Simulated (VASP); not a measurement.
Set up this calculation in VASP 6.6.1, as the native input.

```yaml
Task: single point
Functional: PBE
Dispersion: D3(BJ)
Potentials_or_basis: VASP PAW PBE potentials, release 64 (S, Zr_sv)
Cutoff: 400 eV
k_mesh: 12 × 12 × 1
Occupations: gaussian, width 0.04 eV
Spin: no spin polarisation
Dipole_correction: yes
Further_INCAR_settings: ALGO = Normal; EDIFF = 1e-06; NBANDS = 19; NELMDL = -8
```

The structure of ZrS2 lies in POSCAR:

```
ZrS2
1.0
    3.6096709709      0.0000000000      0.0000000000
   -1.8048354854      3.1260667601      0.0000000000
    0.0000000000      0.0000000000     22.5000000000
S Zr
2 1
Direct
    0.3333333333      0.6666666667      0.3354339190
    0.6666666667      0.3333333333      0.4667891988
    0.0000000000      0.0000000000      0.4009352316
```

One way to write it, as run:

INCAR

```
SYSTEM = ZrS2
ALGO = Normal
DIPOL = 0.5 0.5 0.401
EDIFF = 1E-6
ENCUT = 400
GGA = PE
GGA_COMPAT = .False.
IDIPOL = 3
ISIF = 2
ISMEAR = 0
IVDW = 12
LASPH = .True.
LCHARG = .False.
LDIPOL = .True.
LREAL = .False.
LWAVE = .False.
NBANDS = 19
NELM = 120
NELMDL = -8
PREC = Accurate
SIGMA = 0.04
```

KPOINTS

```
k-points
0
Gamma
  12 12 1
  0 0 0
```

Potentials or basis: VASP PAW PBE potentials, release 64 (S, Zr_sv).

Command:

```sh
$ cat potpaw_PBE.64/S/POTCAR potpaw_PBE.64/Zr_sv/POTCAR > POTCAR
$ mpirun -np 1 vasp_std > vasp.out
```

Results of the run:

- Largest force: 0.067 eV/Å
- Band gap on the k mesh: 0.97 eV (least direct gap 1.67 eV)
- Dispersion energy per atom: -0.251 eV

It took 92 s on 1 thread of Intel(R) Xeon(R) Processor (Emerald Rapids), with other jobs on the host, peak memory 0.31 GiB.
